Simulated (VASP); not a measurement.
A run of VASP 6.6.1:

File INCAR:

```
ALGO = Normal
EDIFF = 1E-6
ENCUT = 500
GGA = PS
GGA_COMPAT = False
ISIF = 2
ISMEAR = -1
LASPH = True
LCHARG = True
LELF = True
LREAL = False
LVHAR = True
LWAVE = False
NBANDS = 12
NELM = 120
PREC = Accurate
SIGMA = 0.1
```

Contents of KPOINTS:

```
k-points
0
Gamma
  13 13 13
```

Contents of POSCAR:

```
Ta
1.0
   -1.6311404298      1.6311404298      1.6923081959
    1.6311404298     -1.6311404298      1.6923081959
    1.6311404298      1.6311404298     -1.6923081959
Ta
1
Direct
    0.0000000000      0.0000000000      0.0000000000
```

Potentials or basis: VASP PAW PBE potentials, release 64 (Ta_pv).

Run with:

```sh
$ cat potpaw_PBE.64/Ta_pv/POTCAR > POTCAR
$ mpirun -np 1 vasp_std > vasp.out
```

Hardware: 1 thread of Intel(R) Xeon(R) Processor (Emerald Rapids), on a shared host.

Question: Estimate the wall time of this run.

Answer: Wall time 22 s on 1 thread of Intel(R) Xeon(R) Processor (Emerald Rapids) (shared host), peak memory 0.17 GiB. Counts: scf iterations 11, k points 196.
